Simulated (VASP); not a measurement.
Here is a VASP 6.6.1 calculation.

Contents of INCAR:

```
SYSTEM = Ni
  ALGO = Normal
  EDIFF = 1E-6
  ENCUT = 600
  GGA = CA
  GGA_COMPAT = .FALSE.
  ISIF = 2
  ISMEAR = 0
  ISPIN = 2
  LASPH = .TRUE.
  LCHARG = .FALSE.
  LMAXMIX = 4
  LORBIT = 11
  LREAL = .FALSE.
  LWAVE = .FALSE.
  MAGMOM = 1.5
  NBANDS = 15
  NELM = 200
  PREC = Accurate
  SIGMA = 0.05
```

The input KPOINTS:

```
k-points
0
G
  8 8 8
  0 0 0
```

File POSCAR:

```
Ni
1.0
    0.0000000000      1.7124124410      1.7124124410
    1.7124124410      0.0000000000      1.7124124410
    1.7124124410      1.7124124410      0.0000000000
Ni
1
Direct
    0.0000000000      0.0000000000      0.0000000000
```

Potentials or basis: VASP PAW LDA potentials, release 64 (Ni).

Command:

```console
$ cat potpaw_LDA.64/Ni/POTCAR > POTCAR
$ mpirun -np 1 vasp_std > vasp.out
```

Question: Predict the pressure.

Answer: 0.1 GPa.

Question: Predict the net moment.

Answer: 0.70 μB per cell.

Caveat: the k points lie up to 0.40 Å⁻¹ apart.

Cost: the LDA single point behind this needed 9.6 s of wall time on one MPI rank of Intel Xeon (Emerald Rapids). The host was shared with other jobs, which can slow a run.
